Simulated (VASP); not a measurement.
A run of VASP 6.6.1:

Contents of POSCAR:

```
ZnNi
1.0
    2.7541809100      0.0000000000      0.0000000000
    0.0000000000      2.7541809100      0.0000000000
    0.0000000000      0.0000000000      3.2140000000
Zn Ni
1 1
Direct
    0.5000000000      0.5000000000      0.5000000000
    0.0000000000      0.0000000000      0.0000000000
```

Contents of INCAR.step1:

```
PREC = Accurate
ENCUT = 520
ISMEAR = -1
SIGMA = 0.1
LREAL = False
LASPH = True
NELM = 150
ISPIN = 2
MAGMOM = 0.08 1.1
NUPDOWN = 1.2
LMAXMIX = 4
NBANDS = 22
GGA = PE
ALGO = Normal
EDIFF = 1E-4
LWAVE = True
LCHARG = False
```

The input INCAR.step2:

```
PREC = Accurate
ENCUT = 520
EDIFF = 1E-7
ISMEAR = -1
SIGMA = 0.1
LREAL = False
LASPH = True
NELM = 150
ALGO = Normal
ISIF = 2
LWAVE = False
LCHARG = False
ISPIN = 2
MAGMOM = 0.08 1.1
LORBIT = 11
NUPDOWN = 1.2
LMAXMIX = 4
METAGGA = R2SCAN
LMIXTAU = True
NBANDS = 22
ISTART = 1
```

KPOINTS

```
Automatic mesh
0
Gamma
  12 12 10
```

Potentials or basis: VASP PAW PBE potentials, release 64 (Zn, Ni).

Command:

```bash
$ cat potpaw_PBE.64/Zn/POTCAR potpaw_PBE.64/Ni/POTCAR > POTCAR
$ cp INCAR.step1 INCAR
$ mpirun -np 1 vasp_std > vasp.out
$ cp INCAR.step2 INCAR
$ mpirun -np 1 vasp_std > vasp.out
```

Hardware: 1 thread of Intel(R) Xeon(R) Platinum 8559C (Emerald Rapids) (shared host).

**Question.** How long does it take, and how much memory?

**Answer.** Wall time 7.1 min on 1 thread of Intel(R) Xeon(R) Platinum 8559C (Emerald Rapids), on a shared host, peak memory 0.25 GiB. Counts: k points 168.
